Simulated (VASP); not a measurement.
# B2F (F-43m) in VASP: a series of runs

The runs below take B2F through single point, relaxation of cell and atoms, with PBE.

Everything below comes from runs of VASP 6.6.1. Logs are shortened: lines on timing, memory, paths and dates and some standing lists are left out, and cuts for length are marked.

## 1. The cell of the first run

Symmetry: F-43m, No. 216, cubic system. The conventional cell has a = 5.002 Å, b = 5.002 Å, c = 5.002 Å, α = 90.00°, β = 90.00°, γ = 90.00°. B (site symmetry -43m) has 4 B at 2.17 Å and 4 F at 2.17 Å within 2.9 Å. Within 2.9 Å of B (site symmetry -43m) lie 4 B at 2.17 Å and 6 F at 2.50 Å. F (site symmetry -43m) has 10 B at 2.17 to 2.50 Å within 2.9 Å.

The cell was generated, and may not be a known phase.

## 2. Single point, PBE

INCAR

```
SYSTEM = B2F
PREC = Accurate
ENCUT = 600
EDIFF = 1E-6
ISMEAR = 0
SIGMA = 0.1
LREAL = .False.
LASPH = .True.
NELM = 120
ALGO = Normal
ISIF = 2
LWAVE = .False.
LCHARG = .True.
GGA = PE
LELF = .True.
LVHAR = .True.
NBANDS = 14
GGA_COMPAT = .False.
```

KPOINTS

```
Automatic mesh
0
Gamma
  6 6 6
  0 0 0
```

POSCAR

```
B2F
1.0
    0.0000000000      2.5010525100      2.5010525100
    2.5010525100      0.0000000000      2.5010525100
    2.5010525100      2.5010525100      0.0000000000
B F
2 1
Direct
    0.5000000000      0.5000000000      0.5000000000
    0.2500000000      0.2500000000      0.2500000000
    0.7500000000      0.7500000000      0.7500000000
```

Potentials or basis: VASP PAW PBE potentials, release 64 (B, F).

Command:

```sh
> cat potpaw_PBE.64/B/POTCAR potpaw_PBE.64/F/POTCAR > POTCAR
> mpirun -np 1 vasp_std > vasp.out
```

OUTCAR:

```text
SYSTEM = B2F
   PREC = Accurate
   ENCUT = 600
   EDIFF = 1E-6
   ISMEAR = 0
   LREAL = .False.
   LASPH = .True.
   NELM = 120
   ISIF = 2
   GGA = PE

 ion  position               nearest neighbor table
   1  0.500  0.500  0.500-   2 2.17   2 2.17   2 2.17   2 2.17
   2  0.250  0.250  0.250-   1 2.17   1 2.17   1 2.17   1 2.17
   3  0.750  0.750  0.750-

  LATTYP: Found a face centered cubic cell.
 ALAT       =     5.0021050200

  Lattice vectors:

 A1 = (   0.0000000000,   2.5010525100,   2.5010525100)
 A2 = (   2.5010525100,   0.0000000000,   2.5010525100)
 A3 = (   2.5010525100,   2.5010525100,   0.0000000000)

Analysis of symmetry for initial positions (statically):
=====================================================================
 Subroutine PRICEL returns:
 Original cell was already a primitive cell.

 Routine SETGRP: Setting up the symmetry group for a
 face centered cubic supercell.

 Subroutine GETGRP returns: Found 24 space group operations
 (whereof 24 operations were pure point group operations)
 out of a pool of 48 trial point group operations.

The static configuration has the point symmetry T_d .

Analysis of symmetry for dynamics (positions and initial velocities):
=====================================================================
 Subroutine PRICEL returns:
 Original cell was already a primitive cell.

 Routine SETGRP: Setting up the symmetry group for a
 face centered cubic supercell.

 Subroutine GETGRP returns: Found 24 space group operations
 (whereof 24 operations were pure point group operations)
 out of a pool of 48 trial point group operations.

The dynamic configuration has the point symmetry T_d .

 Subroutine INISYM returns: Found 24 space group operations
 (whereof 24 operations are pure point group operations),
 and found     1 'primitive' translations

----------------------------------------------------------------------------------------

                                     Primitive cell

  volume of cell :      31.2895

  direct lattice vectors                    reciprocal lattice vectors
     0.000000000  2.501052510  2.501052510    -0.199915835  0.199915835  0.199915835
     2.501052510  0.000000000  2.501052510     0.199915835 -0.199915835  0.199915835
     2.501052510  2.501052510  0.000000000     0.199915835  0.199915835 -0.199915835

  length of vectors
     3.537022380  3.537022380  3.537022380     0.346264383  0.346264383  0.346264383

  position of ions in fractional coordinates (direct lattice)
     0.500000000  0.500000000  0.500000000
     0.250000000  0.250000000  0.250000000
     0.750000000  0.750000000  0.750000000

  ion indices of the primitive-cell ions
   primitive index   ion index
                 1           1
                 2           2
                 3           3

----------------------------------------------------------------------------------------

 KPOINTS: Automatic mesh

Automatic generation of k-mesh.
 Grid dimensions read from file:
 generate k-points for:    6    6    6

 Generating k-lattice:

  Cartesian coordinates                     Fractional coordinates (reciprocal lattice)
    -0.033319306  0.033319306  0.033319306     0.166666667  0.000000000  0.000000000
     0.033319306 -0.033319306  0.033319306     0.000000000  0.166666667  0.000000000
     0.033319306  0.033319306 -0.033319306     0.000000000  0.000000000  0.166666667

  Length of vectors
     0.057710730  0.057710730  0.057710730

  Shift w.r.t. Gamma in fractional coordinates (k-lattice)
     0.000000000  0.000000000  0.000000000

 Subroutine IBZKPT returns following result:
 ===========================================

 Found     16 irreducible k-points:

 Following reciprocal coordinates:
            Coordinates               Weight
  0.000000  0.000000  0.000000      1.000000
  0.166667  0.000000  0.000000      8.000000
  0.333333  0.000000  0.000000      8.000000
  0.500000  0.000000  0.000000      4.000000
  0.166667  0.166667  0.000000      6.000000
  0.333333  0.166667  0.000000     24.000000
[... 8 lines left out ...]
 -0.333333  0.333333  0.166667     24.000000
 -0.333333  0.500000  0.166667     12.000000
   k-points           NKPTS =     16   k-points in BZ     NKDIM =     16   number of bands    NBANDS=     14
   number of dos      NEDOS =    301   number of ions     NIONS =      3
   total plane-waves  NPLWV =  21952
   dimension x,y,z NGX =    28 NGY =   28 NGZ =   28
   dimension x,y,z NGXF=    56 NGYF=   56 NGZF=   56
   ions per type =               2   1
   NGX,Y,Z   is equivalent  to a cutoff of  13.16, 13.16, 13.16 a.u.
   NGXF,Y,Z  is equivalent  to a cutoff of  26.32, 26.32, 26.32 a.u.
 SYSTEM =  B2F
   PREC   = accura    normal or accurate (medium, high low for compatibility)
   ISTART =      0    job   : 0-new  1-cont  2-samecut
   ICHARG =      2    charge: 1-file 2-atom 10-const
   ISPIN  =      1    spin polarized calculation?
   LNONCOLLINEAR =      F non collinear calculations
   LSORBIT =      F    spin-orbit coupling
   LASPH  =      T    aspherical Exc in radial PAW
   ENCUT  =  600.0 eV  44.10 Ry    6.64 a.u.   7.06  7.06  7.06*2*pi/ulx,y,z
   NELM   =    120;   NELMIN=  2; NELMDL= -5     # of ELM steps
   EDIFF  = 0.1E-05   stopping-criterion for ELM
   LREAL  =      F    real-space projection
   EDIFFG = 0.1E-04   stopping-criterion for IOM
   NSW    =      0    number of steps for IOM
   IBRION =     -1    ionic relax: 0-MD 1-quasi-New 2-CG
   NFREE  =      0    steps in history (QN), initial steepest desc. (CG)
   ISIF   =      2    stress and relaxation
   ISYM   =      2    0-nonsym 1-usesym 2-fastsym
   POTIM  = 0.5000    time-step for ionic-motion
   TEBEG  =    0.0;   TEEND  =   0.0 temperature during run
   PSTRESS=    0.0 pullay stress
   NELECT =      13.0000    total number of electrons
   NUPDOWN=      -1.0000    fix difference up-down
   EMIN   =  10.00;   EMAX   =-10.00  energy-range for DOS
   EFERMI =   0.00;   METHOD = LEGACY
   ISMEAR =     0;   SIGMA  =   0.10  broadening in eV -4-tet -1-fermi 0-gaus
   EFERMI_NEDOS =   21; number of points for ismear=-14 and -15
   IALGO  =     38    algorithm
   IMIX   =      4    mixing-type and parameters
     AMIX     =   0.40;   BMIX     =  1.00
     AMIX_MAG =   1.60;   BMIX_MAG =  1.00
  volume/ion in A,a.u.               =      10.43        70.38
  Fermi-wavevector in a.u.,A,eV,Ry     =   1.221583  2.308458 20.303513  1.492266
  Thomas-Fermi vector in A             =   2.356761
   LORBIT       =      0    0 simple, 1 ext, 2 COOP (PROOUT), +10 PAW based schemes
   GGA     = PE    functional components
   LHFCALC =     F    Hartree Fock is set to
   AEXX    =    0.0000 exact exchange contribution
   IVDW    =     0    specifies the selected vdW correction
   LEPSILON=     F    determine dielectric tensor
   LRPA    =     F    only Hartree local field effects (RPA)
 non-spin polarized calculation
 Gauss-broadening in eV      SIGMA  =   0.10
  energy-cutoff  :      600.00
  volume of cell :       31.29
 maximum number of plane-waves:      1056
   NGX = 15   NGY = 15   NGZ = 15

 number of electron      12.9999995 magnetization

 Free energy of the ion-electron system (eV)
  ---------------------------------------------------
  ext. energy  EPLUGINS =         0.00000000
  ---------------------------------------------------
  free energy    TOTEN  =       -10.89189183 eV

  energy without entropy =      -10.88061967  energy(sigma->0) =      -10.88625575

 E-fermi :   2.7710     XC(G=0): -10.2985

 val. band max:        2.7207851750   @ k =  -0.3333   0.1667   0.0000
 cond. band min:       2.8914504585   @ k =   0.5000   0.0000   0.0000
 fundamental gap:      0.1706652836
 Fermi energy:         2.7709672621

 k-point     1 :       0.0000    0.0000    0.0000
  band No.  band energies     occupation
      1     -20.8970      2.00000
      2      -5.9192      2.00000
      3      -2.1758      2.00000
      4      -2.1758      2.00000
      5      -2.1758      2.00000
      6       3.8912      0.00000
      7       3.8912      0.00000
      8       3.8912      0.00000
      9       7.6841      0.00000
     10       7.8485      0.00000
     11       7.8485      0.00000
     12       7.8485      0.00000
     13      16.6304      0.00000
     14      17.5801      0.00000

 k-point     2 :       0.1667    0.0000    0.0000
  band No.  band energies     occupation
      1     -20.8483      2.00000
      2      -6.0872      2.00000
      3      -2.2408      2.00000
      4      -2.2408      2.00000
      5      -1.9940      2.00000
      6       2.6986      1.69405
      7       3.6243      0.00000
      8       3.6243      0.00000
      9       7.6705      0.00000
     10       8.2860      0.00000
     11       8.2860      0.00000
     12       9.3081      0.00000
     13      16.7881      0.00000
     14      17.8122      0.00000

 k-point     3 :       0.3333    0.0000    0.0000
  band No.  band energies     occupation
      1     -20.7490      2.00000
      2      -6.3914      2.00000
      3      -2.3574      2.00000
      4      -2.3574      2.00000
      5      -1.7056      2.00000
      6       1.3105      2.00000
      7       3.1259      0.00000
      8       3.1259      0.00000
      9       7.6034      0.00000
     10       9.2239      0.00000
     11       9.2239      0.00000
     12      11.5319      0.00000
     13      16.3569      0.00000
     14      18.4306      0.00000
[... 188 lines left out ...]
 k-point    15 :      -0.3333    0.3333    0.1667
  band No.  band energies     occupation
      1     -20.6519      2.00000
      2      -5.7638      2.00000
      3      -4.1895      2.00000
      4      -3.2629      2.00000
      5      -0.1208      2.00000
      6       0.5678      2.00000
      7       2.2130      2.00000
      8       3.3886      0.00000
      9       8.9558      0.00000
     10       9.5723      0.00000
     11      10.5586      0.00000
     12      11.4802      0.00000
     13      15.5170      0.00000
     14      19.3609      0.00000

 k-point    16 :      -0.3333    0.5000    0.1667
  band No.  band energies     occupation
      1     -20.6366      2.00000
      2      -5.3695      2.00000
      3      -4.3308      2.00000
      4      -3.7235      2.00000
      5      -0.9920      2.00000
      6       1.4783      2.00000
      7       2.2425      2.00000
      8       3.5680      0.00000
      9       8.0565      0.00000
     10      10.0752      0.00000
     11      10.7696      0.00000
     12      11.7369      0.00000
     13      15.7947      0.00000
     14      19.6583      0.00000

------------------------ aborting loop because EDIFF is reached ----------------------------------------

  FORCE on cell =-STRESS in cart. coord.  units (eV):
  Direction    XX          YY          ZZ          XY          YZ          ZX
  --------------------------------------------------------------------------------------
  -------------------------------------------------------------------------------------
  Total       -1.0036374     -1.0036374     -1.0036374      0.0000000      0.0000000      0.0000000
  in kB      -51.3912259    -51.3912259    -51.3912259      0.0000000      0.0000000      0.0000000
  external PRESSURE =     -51.3912259 kB  Pullay stress =       0.0000000 kB

 VOLUME and BASIS-vectors are now :
 -----------------------------------------------------------------------------
  energy-cutoff  :      600.00
  volume of cell :       31.29
      direct lattice vectors                 reciprocal lattice vectors
     0.000000000  2.501052510  2.501052510    -0.199915835  0.199915835  0.199915835
     2.501052510  0.000000000  2.501052510     0.199915835 -0.199915835  0.199915835
     2.501052510  2.501052510  0.000000000     0.199915835  0.199915835 -0.199915835

 POSITION                                       TOTAL-FORCE (eV/Angst)
 -----------------------------------------------------------------------------------
      2.50105      2.50105      2.50105        -0.000000     -0.000000     -0.000000
      1.25053      1.25053      1.25053         0.000000      0.000000      0.000000
      3.75158      3.75158      3.75158         0.000000      0.000000      0.000000
 -----------------------------------------------------------------------------------
    total drift:                               -0.000000     -0.000000      0.000000

  FREE ENERGIE OF THE ION-ELECTRON SYSTEM (eV)
  ---------------------------------------------------
  free  energy   TOTEN  =       -10.8918918342 eV

  energy  without entropy=      -10.8806196681  energy(sigma->0) =      -10.88625575
```

It took 12 s on 1 thread of Intel Xeon (Emerald Rapids), shared host; peak memory 0.15 GiB.

What came out:

```yaml
Free_energy: -10.8919 eV
Pressure: -5.1 GPa
Band_gap_on_the_k_mesh: zero (an odd number of electrons rules out a gap without spin polarisation)
```

Caveat: the k points lie up to 0.36 Å⁻¹ apart, too coarse for converged energies and pressures of a metal; an odd number of electrons without spin polarisation forces a metal; a magnetic or distorted state may lie lower.

## 3. Relaxation of cell and atoms, PBE

INCAR

```
SYSTEM = B2F
PREC = Accurate
ENCUT = 600
EDIFF = 1E-7
ISMEAR = 0
SIGMA = 0.1
LREAL = .FALSE.
LASPH = .TRUE.
NELM = 120
ALGO = Normal
ISIF = 3
LWAVE = .FALSE.
LCHARG = .FALSE.
GGA = PE
IBRION = 2
NSW = 90
EDIFFG = -0.04
GGA_COMPAT = .FALSE.
NELMIN = 4
```

KPOINTS

```
Automatic mesh
0
G
  6 6 6
  0 0 0
```

POSCAR is that of step 2.

Potentials or basis: VASP PAW PBE potentials, release 64 (B, F).

Command:

```sh
> cat potpaw_PBE.64/B/POTCAR potpaw_PBE.64/F/POTCAR > POTCAR
> mpirun -np 1 vasp_std > vasp.out
```

Run time: 17 s. Hardware: 1 thread of Intel Xeon 8481C, shared host; peak memory 0.15 GiB.

It converged, with:

```yaml
Free_energy: -10.9184 eV
Relaxed_volume: 9.94 Å³/atom
Relaxed_cell: a = 3.481 Å, b = 3.481 Å, c = 3.481 Å, α = 60.00°, β = 60.00°, γ = 60.00°
Space_group_after_relaxing_to_0.1_Å: F-43m (No. 216)
Energy_gained_by_relaxing: 8.8 meV/atom
Ionic_steps: 2
Pressure_after_relaxing: -0.5 GPa
Band_gap_on_the_k_mesh: zero (an odd number of electrons rules out a gap without spin polarisation)
```

The path:
```tsv
step	energy change (eV)	largest force (eV/Å)	pressure (GPa)	volume (Å³)
1	0.0000	0.0000	-5.09	31.29
2	-0.0265	0.0000	-0.48	29.81
```

Final structure:
```cif
data_structure
_symmetry_space_group_name_H-M 'P 1'
_symmetry_Int_Tables_number 1
_cell_length_a 3.4805
_cell_length_b 3.4805
_cell_length_c 3.4805
_cell_angle_alpha 60.000
_cell_angle_beta 60.000
_cell_angle_gamma 60.000
_cell_volume 29.81
loop_
_atom_site_label
_atom_site_type_symbol
_atom_site_fract_x
_atom_site_fract_y
_atom_site_fract_z
_atom_site_occupancy
B1 B 0.50000 0.50000 0.50000 1
B2 B 0.25000 0.25000 0.25000 1
F1 F 0.75000 0.75000 0.75000 1
```

Levels at points of the mesh, in eV from the Fermi level:
| k point | band 4 | band 5 | band 6 | band 7 | band 8 | band 9 |
| --- | --- | --- | --- | --- | --- | --- |
| (0.00, 0.00, 0.00) | -5.19 | -5.19 | 1.12 | 1.12 | 1.12 | 5.22 |
| (0.50, 0.00, 0.00) | -5.44 | -4.48 | -1.90 | 0.07 | 0.07 | 5.23 |
| (0.50, 0.50, 0.00) | -6.45 | -5.70 | -1.22 | 0.93 | 0.93 | 3.94 |

Caveat: the k points lie up to 0.37 Å⁻¹ apart in the final cell, too coarse for converged energies and pressures of a metal; an odd number of electrons without spin polarisation forces a metal; a magnetic or distorted state may lie lower.

## 4. Single point, PBE, collinear spin

This run uses another cell than the first one, of 9.94 Å³/atom.

INCAR

```
ALGO = Normal
EDIFF = 1E-6
ENCUT = 600
GGA = PE
GGA_COMPAT = False
ISIF = 2
ISMEAR = 0
ISPIN = 2
LASPH = True
LCHARG = False
LORBIT = 11
LREAL = False
LWAVE = False
MAGMOM = 0 0 1
NBANDS = 18
NELM = 200
PREC = Accurate
SIGMA = 0.1
```

KPOINTS

```
k-points
0
Gamma
  6 6 6
```

POSCAR

```
B2F
1.0
    0.0000000000      2.4614299473      2.4614299473
    2.4614299473      0.0000000000      2.4614299473
    2.4614299473      2.4614299473      0.0000000000
B F
2 1
Direct
    0.5000000000      0.5000000000      0.5000000000
    0.7500000000      0.7500000000      0.7500000000
    0.2500000000      0.2500000000      0.2500000000
```

Potentials or basis: VASP PAW PBE potentials, release 64 (B, F).

Command:

```sh
> cat potpaw_PBE.64/B/POTCAR potpaw_PBE.64/F/POTCAR > POTCAR
> mpirun -np 1 vasp_std > vasp.out
```

OUTCAR:

```text
EDIFF = 1E-6
   ENCUT = 600
   GGA = PE
   ISIF = 2
   ISMEAR = 0
   ISPIN = 2
   LASPH = True
   LORBIT = 11
   LREAL = False
   NELM = 200
   PREC = Accurate

 ion  position               nearest neighbor table
   1  0.500  0.500  0.500-   2 2.13   2 2.13   2 2.13   2 2.13
   2  0.750  0.750  0.750-   1 2.13   1 2.13   1 2.13   1 2.13
   3  0.250  0.250  0.250-

  LATTYP: Found a face centered cubic cell.
 ALAT       =     4.9228598946

  Lattice vectors:

 A1 = (   0.0000000000,   2.4614299473,   2.4614299473)
 A2 = (   2.4614299473,   0.0000000000,   2.4614299473)
 A3 = (   2.4614299473,   2.4614299473,   0.0000000000)

Analysis of symmetry for initial positions (statically):
=====================================================================
 Subroutine PRICEL returns:
 Original cell was already a primitive cell.

 Routine SETGRP: Setting up the symmetry group for a
[... 847 lines left out ...]
      6       1.9656      1.00000
[... 10 lines left out ...]
     17      26.5639      0.00000
     18      28.2093      0.00000

------------------------ aborting loop because EDIFF is reached ----------------------------------------

  FORCE on cell =-STRESS in cart. coord.  units (eV):
  Direction    XX          YY          ZZ          XY          YZ          ZX
  --------------------------------------------------------------------------------------
  -------------------------------------------------------------------------------------
  Total       -0.0902835     -0.0902835     -0.0902835      0.0000000     -0.0000000      0.0000000
  in kB       -4.8498281     -4.8498281     -4.8498281      0.0000000     -0.0000000      0.0000000
  external PRESSURE =      -4.8498281 kB  Pullay stress =       0.0000000 kB

 VOLUME and BASIS-vectors are now :
 -----------------------------------------------------------------------------
  energy-cutoff  :      600.00
  volume of cell :       29.83
      direct lattice vectors                 reciprocal lattice vectors
     0.000000000  2.461429947  2.461429947    -0.203133955  0.203133955  0.203133955
     2.461429947  0.000000000  2.461429947     0.203133955 -0.203133955  0.203133955
     2.461429947  2.461429947  0.000000000     0.203133955  0.203133955 -0.203133955

 POSITION                                       TOTAL-FORCE (eV/Angst)
 -----------------------------------------------------------------------------------
      2.46143      2.46143      2.46143        -0.000000     -0.000000     -0.000000
      3.69214      3.69214      3.69214         0.000000      0.000000      0.000000
      1.23071      1.23071      1.23071        -0.000000      0.000000      0.000000
 -----------------------------------------------------------------------------------
    total drift:                                0.000000      0.000000     -0.000000

  FREE ENERGIE OF THE ION-ELECTRON SYSTEM (eV)
  ---------------------------------------------------
  free  energy   TOTEN  =       -10.9157740729 eV

  energy  without entropy=      -10.9033759812  energy(sigma->0) =      -10.90957503

 total charge

# of ion       s       p       d       tot
------------------------------------------
    1        0.776   0.661   0.000   1.437
    2        0.817   0.652   0.000   1.469
    3        1.778   4.223   0.000   6.001
--------------------------------------------------
tot          3.371   5.536   0.000   8.907

 magnetization (x)

# of ion       s       p       d       tot
------------------------------------------
    1        0.000   0.000   0.000   0.000
    2        0.000   0.000   0.000   0.000
    3       -0.000   0.000   0.000   0.000
--------------------------------------------------
tot          0.000   0.000   0.000   0.000
```

stdout:

```text
POSCAR found type information on POSCAR B F
 POSCAR found :  2 types and       3 ions
 scaLAPACK will be used
 LDA part: xc-table for (Slater+PW92), standard interpolation
 POSCAR, INCAR and KPOINTS ok, starting setup
 FFT: planning ... GRIDC
 FFT: planning ... GRID_SOFT
 FFT: planning ... GRID
 WAVECAR not read
 entering main loop
```

Wall time 23 s (1 thread of Intel Xeon 8481C, shared host); peak memory 0.17 GiB.

What came out:

```yaml
Free_energy: -10.9158 eV
Pressure: -0.5 GPa
Net_moment: 0.00 μB per cell
Valence_electrons_inside_the_program's_atomic_spheres: B 1.44, 1.47; F 6.00
```

Caveat: the k points lie up to 0.37 Å⁻¹ apart.

(Part 1 of 2 ends here.)

The gap in the log of VASP goes by the Fermi energy; the results here count the filled bands.